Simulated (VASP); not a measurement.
# Ca3Mg13O16 (P1) in VASP: single point with r2SCAN

Aim: the single point of Ca3Mg13O16 with r2SCAN.

Everything below comes from runs of VASP 6.6.1. Logs are shortened: lines on timing, memory, paths and dates and some standing lists are left out, and cuts for length are marked.

## (1) The cell of the first run

The typed cell holds 64 atoms: a = 8.683 Å, b = 8.683 Å, c = 8.683 Å, α = 90.00°, β = 90.00°, γ = 90.00°.

## (2) Single point, r2SCAN

Input file POSCAR:

```
Ca3Mg13O16
1.0
    8.6833680000      0.0000000000      0.0000000000
    0.0000000000      8.6833680000      0.0000000000
    0.0000000000      0.0000000000      8.6833680000
O Mg Ca
32 26 6
Direct
    0.2408520000      0.0027500000      0.9999140000
    0.2508690000      0.0010970000      0.4999450000
    0.2605940000      0.4978330000      0.0000550000
    0.2619540000      0.4994530000      0.5007190000
    0.7603990000      0.0121330000      0.9994890000
    0.7487000000      0.0024680000      0.4996590000
    0.7374920000      0.4881320000      0.0003990000
    0.7363450000      0.4973840000      0.5000460000
    0.0029600000      0.2397020000      0.0143870000
    0.0006890000      0.2381370000      0.4875400000
    0.0125780000      0.7623160000      0.0143070000
    0.0029410000      0.7632520000      0.4878800000
    0.4975340000      0.2593120000      0.0038470000
    0.4987520000      0.2495270000      0.4974460000
    0.4886580000      0.7396290000      0.0041140000
    0.4973770000      0.7506580000      0.4974870000
    0.9998290000      0.0004600000      0.2524300000
    0.9993140000      0.0005610000      0.7462440000
    0.9990170000      0.5009920000      0.2508800000
    0.9959080000      0.5007810000      0.7507530000
    0.4998020000      0.0000930000      0.2612780000
    0.4996240000      0.0001580000      0.7379120000
    0.4993850000      0.4999960000      0.2529000000
    0.4997370000      0.5001670000      0.7477890000
    0.2527630000      0.2503110000      0.2513660000
    0.2626530000      0.2505290000      0.7494030000
    0.2528080000      0.7502970000      0.2528760000
    0.2625890000      0.7500650000      0.7479070000
    0.7465540000      0.2499850000      0.2525610000
    0.7358420000      0.2499300000      0.7471210000
    0.7466730000      0.7502980000      0.2617210000
    0.7358730000      0.7506400000      0.7376940000
    0.0025430000      0.0029990000      0.0073950000
    0.0004310000      0.0008580000      0.4950800000
    0.4988680000      0.0007960000      0.4990450000
    0.4975010000      0.4977630000      0.0016680000
    0.4989640000      0.4995670000      0.4990190000
    0.2534120000      0.2501300000      0.0044140000
    0.2557190000      0.2474780000      0.4969520000
    0.2525960000      0.7504560000      0.0045650000
    0.2554950000      0.7535300000      0.4970590000
    0.7452050000      0.2501440000      0.0046730000
    0.7426590000      0.2475460000      0.4969100000
    0.7423460000      0.7537130000      0.4977340000
    0.2484170000      0.0008500000      0.2538200000
    0.2532680000      0.0009370000      0.7461710000
    0.2560350000      0.4998570000      0.2514190000
    0.2623010000      0.4999230000      0.7499390000
    0.7515520000      0.0032620000      0.2568430000
    0.7460470000      0.0038670000      0.7426660000
    0.7429900000      0.4970210000      0.2542960000
    0.7376230000      0.4963510000      0.7463210000
    0.0003620000      0.2449730000      0.2512320000
    0.0036790000      0.7560280000      0.2531080000
    0.4989820000      0.2522600000      0.2533570000
    0.4990820000      0.2522680000      0.7460270000
    0.4970100000      0.7478480000      0.2558760000
    0.4977040000      0.7479340000      0.7424490000
    0.0015840000      0.4982010000      0.0037920000
    0.9995390000      0.5003710000      0.4977750000
    0.4982640000      0.0015690000      0.0000770000
    0.7479360000      0.7500710000      0.0022730000
    0.9996540000      0.2475910000      0.7507390000
    0.0019920000      0.7535790000      0.7482500000
```

Input file INCAR.step1:

```
SYSTEM = Ca3Mg13O16
ALGO = Normal
EDIFF = 1E-4
ENCUT = 520
GGA = PE
ISMEAR = -1
ISYM = 0
LASPH = .TRUE.
LCHARG = .FALSE.
LREAL = Auto
LWAVE = .TRUE.
NBANDS = 190
NELM = 60
PREC = Accurate
SIGMA = 0.05
```

Input file INCAR.step2:

```
SYSTEM = Ca3Mg13O16
ALGO = Normal
EDIFF = 1E-7
ENCUT = 520
ISIF = 2
ISMEAR = -1
ISTART = 1
ISYM = 0
LASPH = .TRUE.
LCHARG = .TRUE.
LELF = .TRUE.
LMIXTAU = .TRUE.
LREAL = Auto
LVHAR = .TRUE.
LWAVE = .FALSE.
METAGGA = R2SCAN
NBANDS = 190
NELM = 60
PREC = Accurate
SIGMA = 0.05
```

Input file KPOINTS:

```
Automatic mesh
0
Gamma
  1 1 1
  0.25 0.25 0.25
```

Potentials or basis: VASP PAW PBE potentials, release 64 (O, Mg, Ca_sv).

Command:

```console
$ cat potpaw_PBE.64/O/POTCAR potpaw_PBE.64/Mg/POTCAR potpaw_PBE.64/Ca_sv/POTCAR > POTCAR
$ cp INCAR.step1 INCAR
$ mpirun -np 1 vasp_std > vasp.out
$ cp INCAR.step2 INCAR
$ mpirun -np 1 vasp_std > vasp.out
```

OUTCAR:

```text
SYSTEM = Ca3Mg13O16
   EDIFF = 1E-7
   ENCUT = 520
   ISIF = 2
   ISMEAR = -1
   ISTART = 1
   ISYM = 0
   LASPH = .TRUE.
   LREAL = Auto
   METAGGA = R2SCAN
   NELM = 60
   PREC = Accurate

 ion  position               nearest neighbor table
   1  0.241  0.003  1.000-  33 2.07  38 2.15  40 2.19  45 2.21  46 2.21  61 2.24
   2  0.251  0.001  0.500-  45 2.14  46 2.14  39 2.14  41 2.15  35 2.15  34 2.18
   3  0.261  0.498  0.000-  36 2.06  38 2.15  48 2.17  47 2.18  40 2.20  59 2.25
   4  0.262  0.499  0.501-  37 2.06  48 2.16  47 2.17  39 2.19  41 2.21  60 2.28
   5  0.760  0.012  0.999-  42 2.07  33 2.11  50 2.23  49 2.24  61 2.28  62 2.28
   6  0.749  0.002  0.500-  49 2.11  50 2.11  43 2.13  44 2.16  35 2.17  34 2.19
[... 73 lines left out ...]
                            39 3.02  43 3.03  37 3.04  50 3.04  46 3.05  35 3.06  36 3.08  38 3.10
  57  0.497  0.748  0.256-  16 2.10  27 2.12  23 2.15  31 2.17  15 2.19  21 2.19  41 2.96  44 2.99
                            47 3.00  37 3.02  40 3.04  35 3.05  51 3.05  45 3.08  36 3.10  62 3.10
  58  0.498  0.748  0.742-  28 2.04  32 2.07  16 2.13  24 2.15  22 2.19  15 2.27  48 2.97  41 2.99
                            44 3.01  52 3.02  37 3.02  35 3.05  46 3.05  50 3.10  40 3.12  36 3.13
  59  0.002  0.498  0.004-  19 2.15  20 2.20   9 2.25   3 2.25   7 2.30  11 2.30  38 3.07  53 3.07
                            47 3.08  40 3.09  63 3.09  42 3.10  62 3.10  54 3.11  51 3.13  64 3.14
  60  1.000  0.500  0.498-  19 2.14  20 2.20   4 2.28  10 2.28  12 2.28   8 2.29  51 3.07  54 3.07
                            53 3.08  47 3.09  64 3.09  63 3.11  39 3.13  41 3.13  43 3.13  44 3.13
  61  0.498  0.002  0.000-   1 2.24  13 2.24  21 2.27  15 2.28  22 2.28   5 2.28  38 3.03  42 3.04
                            40 3.05  46 3.06  62 3.08  45 3.09  55 3.09  56 3.10  50 3.10  57 3.13
  62  0.748  0.750  0.002-  31 2.25  15 2.25   7 2.28   5 2.28  32 2.30  11 2.30  61 3.08  36 3.09
                            57 3.10  51 3.10  59 3.10  54 3.11  33 3.12  49 3.12  64 3.12  52 3.13
  63  1.000  0.248  0.751-  18 2.15  20 2.20  26 2.28  10 2.29   9 2.29  30 2.29  50 3.06  46 3.07
                            33 3.08  34 3.09  59 3.09  60 3.11  38 3.12  42 3.12  39 3.13  43 3.14
  64  0.002  0.754  0.748-  18 2.14  20 2.20  12 2.26  28 2.26  32 2.31  11 2.31  46 3.06  34 3.07
                            60 3.09  41 3.10  50 3.11  40 3.11  62 3.12  33 3.12  44 3.13  59 3.14

IMPORTANT INFORMATION: All symmetrisations will be switched off!
NOSYMM: (Re-)initialisation of all symmetry stuff for point group C_1.

----------------------------------------------------------------------------------------

                                     Primitive cell

  volume of cell :     654.7336

  direct lattice vectors                    reciprocal lattice vectors
     8.683368000  0.000000000  0.000000000     0.115162688  0.000000000  0.000000000
     0.000000000  8.683368000  0.000000000     0.000000000  0.115162688  0.000000000
     0.000000000  0.000000000  8.683368000     0.000000000  0.000000000  0.115162688

  length of vectors
     8.683368000  8.683368000  8.683368000     0.115162688  0.115162688  0.115162688

  position of ions in fractional coordinates (direct lattice)
     0.240852000  0.002750000  0.999914000
     0.250869000  0.001097000  0.499945000
     0.260594000  0.497833000  0.000055000
     0.261954000  0.499453000  0.500719000
     0.760399000  0.012133000  0.999489000
     0.748700000  0.002468000  0.499659000
[... 56 lines left out ...]
     0.999654000  0.247591000  0.750739000
     0.001992000  0.753579000  0.748250000

  ion indices of the primitive-cell ions
   primitive index   ion index
                 1           1
                 2           2
                 3           3
                 4           4
                 5           5
                 6           6
[... 56 lines left out ...]
                63          63
                64          64

----------------------------------------------------------------------------------------

 KPOINTS: Automatic mesh

Automatic generation of k-mesh.
 Grid dimensions read from file:
 generate k-points for:    1    1    1

 Generating k-lattice:

  Cartesian coordinates                     Fractional coordinates (reciprocal lattice)
     0.115162688  0.000000000  0.000000000     1.000000000  0.000000000  0.000000000
     0.000000000  0.115162688  0.000000000     0.000000000  1.000000000  0.000000000
     0.000000000  0.000000000  0.115162688     0.000000000  0.000000000  1.000000000

  Length of vectors
     0.115162688  0.115162688  0.115162688

  Shift w.r.t. Gamma in fractional coordinates (k-lattice)
     0.250000000  0.250000000  0.250000000

 Subroutine IBZKPT returns following result:
 ===========================================

 Found      4 irreducible k-points:

 Following reciprocal coordinates:
            Coordinates               Weight
  0.250000  0.250000  0.250000      2.000000
 -0.250000  0.250000  0.250000      2.000000
 -0.250000 -0.250000  0.250000      2.000000
  0.250000 -0.250000  0.250000      2.000000
   k-points           NKPTS =      4   k-points in BZ     NKDIM =      4   number of bands    NBANDS=    190
   number of dos      NEDOS =    301   number of ions     NIONS =     64
   total plane-waves  NPLWV = 343000
   dimension x,y,z NGX =    70 NGY =   70 NGZ =   70
   dimension x,y,z NGXF=   140 NGYF=  140 NGZF=  140
   ions per type =              32  26   6
   NGX,Y,Z   is equivalent  to a cutoff of  13.40, 13.40, 13.40 a.u.
   NGXF,Y,Z  is equivalent  to a cutoff of  26.80, 26.80, 26.80 a.u.
 SYSTEM =  Ca3Mg13O16
   PREC   = accura    normal or accurate (medium, high low for compatibility)
   ISTART =      1    job   : 0-new  1-cont  2-samecut
   ICHARG =      0    charge: 1-file 2-atom 10-const
   ISPIN  =      1    spin polarized calculation?
   LNONCOLLINEAR =      F non collinear calculations
   LSORBIT =      F    spin-orbit coupling
   LASPH  =      T    aspherical Exc in radial PAW
   ENCUT  =  520.0 eV  38.22 Ry    6.18 a.u.  16.15 16.15 16.15*2*pi/ulx,y,z
   NELM   =     60;   NELMIN=  2; NELMDL=  0     # of ELM steps
   EDIFF  = 0.1E-06   stopping-criterion for ELM
   LREAL  =      T    real-space projection
   EDIFFG = 0.1E-05   stopping-criterion for IOM
   NSW    =      0    number of steps for IOM
   IBRION =     -1    ionic relax: 0-MD 1-quasi-New 2-CG
   NFREE  =      0    steps in history (QN), initial steepest desc. (CG)
   ISIF   =      2    stress and relaxation
   ISYM   =      0    0-nonsym 1-usesym 2-fastsym
   POTIM  = 0.5000    time-step for ionic-motion
   TEBEG  =    0.0;   TEEND  =   0.0 temperature during run
   PSTRESS=    0.0 pullay stress
   NELECT =     304.0000    total number of electrons
   NUPDOWN=      -1.0000    fix difference up-down
   EMIN   =  10.00;   EMAX   =-10.00  energy-range for DOS
   EFERMI =   0.00;   METHOD = LEGACY
   ISMEAR =    -1;   SIGMA  =   0.05  broadening in eV -4-tet -1-fermi 0-gaus
   EFERMI_NEDOS =   21; number of points for ismear=-14 and -15
   IALGO  =     38    algorithm
   IMIX   =      4    mixing-type and parameters
     AMIX     =   0.40;   BMIX     =  1.00
     AMIX_MAG =   1.60;   BMIX_MAG =  1.00
  volume/ion in A,a.u.               =      10.23        69.04
  Fermi-wavevector in a.u.,A,eV,Ry     =   1.267684  2.395576 21.864886  1.607024
  Thomas-Fermi vector in A             =   2.400819
   LORBIT       =      0    0 simple, 1 ext, 2 COOP (PROOUT), +10 PAW based schemes
   METAGGA = R2SCAN    functional components
   LHFCALC =     F    Hartree Fock is set to
   AEXX    =    0.0000 exact exchange contribution
   IVDW    =     0    specifies the selected vdW correction
   LEPSILON=     F    determine dielectric tensor
   LRPA    =     F    only Hartree local field effects (RPA)
 non-spin polarized calculation
  energy-cutoff  :      520.00
  volume of cell :      654.73
 maximum number of plane-waves:     17617
 NGX is ok and might be reduce to    70

 number of electron     303.9999973 magnetization

 Free energy of the ion-electron system (eV)
  ---------------------------------------------------
  ext. energy  EPLUGINS =         0.00000000
  ---------------------------------------------------
  free energy    TOTEN  =      -531.35564951 eV

  energy without entropy =     -531.35564951  energy(sigma->0) =     -531.35564951

 E-fermi :   3.7114     XC(G=0): -11.4518

 val. band max:        2.4515749429   @ k =   0.2500  -0.2500   0.2500
 cond. band min:       8.5573233630   @ k =   0.2500   0.2500   0.2500
 fundamental gap:      6.1057484201
 Fermi energy:         3.7113666684

 k-point     1 :       0.2500    0.2500    0.2500
  band No.  band energies     occupation
      1     -35.8433      2.00000
      2     -35.5972      2.00000
      3     -35.4414      2.00000
      4     -35.4094      2.00000
      5     -35.3328      2.00000
      6     -35.3052      2.00000
[... 657 lines left out ...]
    163      10.4616      0.00000
    164      10.6639      0.00000
 [bands above 164 left out]

------------------------ aborting loop because EDIFF is reached ----------------------------------------

  FORCE on cell =-STRESS in cart. coord.  units (eV):
  Direction    XX          YY          ZZ          XY          YZ          ZX
  --------------------------------------------------------------------------------------
  -------------------------------------------------------------------------------------
  Total       -4.6244869     -0.8089812     -0.7598417      1.1387398     -0.0035264      0.5764892
  in kB      -11.3164319     -1.9796316     -1.8593839      2.7865733     -0.0086293      1.4107081
  external PRESSURE =      -5.0518158 kB  Pullay stress =       0.0000000 kB

 VOLUME and BASIS-vectors are now :
 -----------------------------------------------------------------------------
  energy-cutoff  :      520.00
  volume of cell :      654.73
      direct lattice vectors                 reciprocal lattice vectors
     8.683368000  0.000000000  0.000000000     0.115162688  0.000000000  0.000000000
     0.000000000  8.683368000  0.000000000     0.000000000  0.115162688  0.000000000
     0.000000000  0.000000000  8.683368000     0.000000000  0.000000000  0.115162688

 POSITION                                       TOTAL-FORCE (eV/Angst)
 -----------------------------------------------------------------------------------
      2.09141      0.02388      8.68262        -0.176325      0.009229     -0.001315
      2.17839      0.00953      4.34121         0.003067      0.002001      0.002340
      2.26283      4.32287      0.00048         0.172040     -0.005318     -0.001279
      2.27464      4.33693      4.34793         0.159073      0.000166      0.001646
      6.60282      0.10536      8.67893         0.174377      0.180194      0.000165
      6.50124      0.02143      4.33872        -0.002051      0.004078     -0.000316
[... 56 lines left out ...]
      8.68036      2.14992      6.51894        -0.009443      0.023443      0.017296
      0.01730      6.54360      6.49733        -0.019433     -0.025267      0.029103
 -----------------------------------------------------------------------------------
    total drift:                               -0.059040     -0.013470     -0.003902

  FREE ENERGIE OF THE ION-ELECTRON SYSTEM (eV)
  ---------------------------------------------------
  free  energy   TOTEN  =      -531.3556495141 eV

  energy  without entropy=     -531.3556495140  energy(sigma->0) =     -531.35564951
```

Run time: 1.6 h. Hardware: 1 thread of AMD EPYC 9755, shared host; peak memory 0.95 GiB.

Results:

| Item | Value |
| --- | --- |
| Free energy | -531.3556 eV |
| Pressure | -0.5 GPa |
| Largest force | 0.299 eV/Å |
| Band gap on the k mesh | 6.11 eV |

Forces on the atoms (eV/Å):
```
O   -0.176  0.009 -0.001
O    0.003  0.002  0.002
O    0.172 -0.005 -0.001
O    0.159  0.000  0.002
O    0.174  0.180  0.000
O   -0.002  0.004  0.000
O   -0.159 -0.178 -0.002
O   -0.162 -0.016 -0.002
O    0.017 -0.183  0.180
O    0.003 -0.173 -0.178
O    0.175  0.168  0.175
O    0.016  0.175 -0.182
O   -0.010  0.174  0.017
O   -0.011 -0.003 -0.010
O   -0.186 -0.174  0.014
O   -0.013  0.000 -0.017
O    0.004  0.003  0.017
O   -0.004  0.000 -0.015
O   -0.002  0.005 -0.005
O   -0.021  0.006  0.008
O    0.006  0.001  0.167
O    0.002 -0.003 -0.161
O   -0.003  0.001  0.005
O    0.000 -0.001 -0.010
O    0.004 -0.001  0.000
O    0.171  0.001  0.002
O    0.008 -0.002  0.006
O    0.178 -0.002 -0.003
O    0.000  0.001  0.003
O   -0.166 -0.001 -0.011
O   -0.006  0.004  0.182
O   -0.165 -0.005 -0.170
Mg   0.032  0.029  0.053
Mg  -0.001  0.003 -0.040
Mg   0.006 -0.002 -0.006
Mg  -0.030 -0.030 -0.006
Mg  -0.003  0.000  0.002
Mg   0.011  0.003  0.014
Mg   0.036 -0.008 -0.012
Mg   0.022 -0.005  0.016
Mg   0.033  0.008 -0.016
Mg  -0.013  0.003  0.017
Mg  -0.046 -0.010 -0.016
Mg  -0.049  0.009 -0.024
Mg  -0.011 -0.005  0.013
Mg   0.012 -0.006 -0.011
Mg   0.044  0.001 -0.010
Mg   0.074 -0.001 -0.001
Mg   0.012  0.013  0.046
Mg  -0.011  0.016 -0.051
Mg  -0.047 -0.013  0.016
Mg  -0.062 -0.010 -0.007
Mg   0.000 -0.039  0.001
Mg   0.017  0.048  0.019
Mg   0.005  0.009  0.015
Mg   0.000  0.009 -0.013
Mg  -0.020 -0.009  0.036
Mg  -0.021 -0.008 -0.049
Ca  -0.023  0.027 -0.031
Ca  -0.010  0.010  0.029
Ca   0.028 -0.025 -0.014
Ca   0.036 -0.001 -0.030
Ca  -0.009  0.023  0.017
Ca  -0.019 -0.025  0.029
```

Caveat: the PAW data sets were made with another functional, which shifts forces and pressure a little; a shifted mesh leaves out Γ, where band edges can lie. A k mesh can miss the band edges.
